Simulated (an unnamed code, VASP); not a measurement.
## SrO: VASP beside the unnamed code

```
Sr O
1.0
     0.00000    2.71766    2.57989
     2.71766    0.00000    2.57989
     2.71766    2.71766    0.00000
Sr O
1 1
Cartesian
  0.0000 0.0000 0.0000
  2.7177 2.7177 2.5799
```

Change from the starting cell: biaxial_xy strain +5.3%.

Alike in both runs: task single point; functional HSE06; k mesh 6 × 6 × 6; no spin polarisation.

```csv
,VASP,unnamed code
version,VASP 6.6.1,unnamed code
potentials or method,"VASP PAW PBE potentials, release 64 (Sr_sv, O)","plane waves, PAW"
plane-wave cutoff (eV),520,420
occupations,"gaussian, width 0.01 eV",fixed
valence electrons in the cell,16,16
```

|  | VASP | unnamed code | unnamed code less VASP |
| --- | --- | --- | --- |
| gap on the k mesh at the Fermi level (eV) | 4.52 | 4.54 | +0.021 |
| pressure (GPa) | -7.1 | -7.4 | -0.34 |
| traceless stress, the component that is largest in VASP (GPa) | 2.51 | 2.33 | -0.175 |

The unnamed code's warnings: stress exchange threshold loose, stress scf threshold loose.

Time and hardware:

|  | VASP | unnamed code |
| --- | --- | --- |
| wall time | not given | 18 s |
| run on | 1 core | 4 threads |
| processor | AMD EPYC 7R13 (Zen 3) | not recorded |
| launch command | `mpirun -np 1 vasp_std > vasp.out` | `dft run input.yaml --threads 4 --pin off --max-ram 3686MiB --backend cpu --events-out ev --progress --plain --runs-dir out` |

Each run was timed once on a shared host, so it is rough. A time includes anything else that the run computed. The unnamed code was a development build.
